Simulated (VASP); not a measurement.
PH4Br:

```xyz
6
Lattice="0.0000 3.0848 3.0848 3.0848 0.0000 3.0848 3.0848 3.0848 0.0000" Properties=species:S:1:pos:R:3 pbc="T T T"
P     0.0000    0.0000    0.0000
H     4.1748    1.9947    4.1748
H     4.1748    4.1748    1.9947
H     1.9947    4.1748    4.1748
H     1.9947    1.9947    1.9947
Br    4.6271    4.6271    4.6271
```

* Program: VASP 6.6.1
* Task: relaxation of cell and atoms
* Functional: r2SCAN
* Dispersion: rVV10
* Potentials or basis: VASP PAW PBE potentials, release 64 (P, H, Br)
* Cutoff: 550 eV
* k mesh: 6 × 6 × 6
* Occupations: fermi-dirac, width 0.03 eV
* Spin: no spin polarisation

At the start: pressure 2.5 GPa; volume 9.78 Å³/atom.

**Question.** Where does the relaxation end?

**Answer.** Over 6 steps the energy falls by 6.7 meV/atom and the volume is 10.41 Å³/atom (+6.4 %); space group F-43m (No. 216, to 0.1 Å) before and after.

The path:
```csv
step,energy change (eV),largest force (eV/Å),pressure (GPa),volume (Å³)
1,0.0000,0.1749,2.50,58.71
2,-0.0214,0.1583,1.39,60.01
3,-0.0374,0.1152,-0.62,62.87
4,-0.0375,0.1187,-0.48,62.63
5,-0.0404,0.0171,-0.09,62.51
6,-0.0405,0.0007,-0.02,62.49
```

Final structure:
```xyz
6
Lattice="0.0000 3.1496 3.1496 3.1496 0.0000 3.1496 3.1496 3.1496 0.0000" Properties=species:S:1:pos:R:3 pbc="T T T"
P     0.0000    0.0000    0.0000
H     1.1341    2.0155    1.1341
H     1.1341    1.1341    2.0155
H     2.0155    1.1341    1.1341
H     2.0155    2.0155    2.0155
Br    4.7244    4.7244    4.7244
```

Caveat: the PAW data sets were made with another functional, which shifts forces and pressure a little.

Timing: the VASP run behind this (6 atoms in its input) needed 21 min on one MPI rank of Intel Xeon 8481C. Command: `mpirun -np 1 vasp_std > vasp.out`. The host was shared with other jobs, which can slow a run.
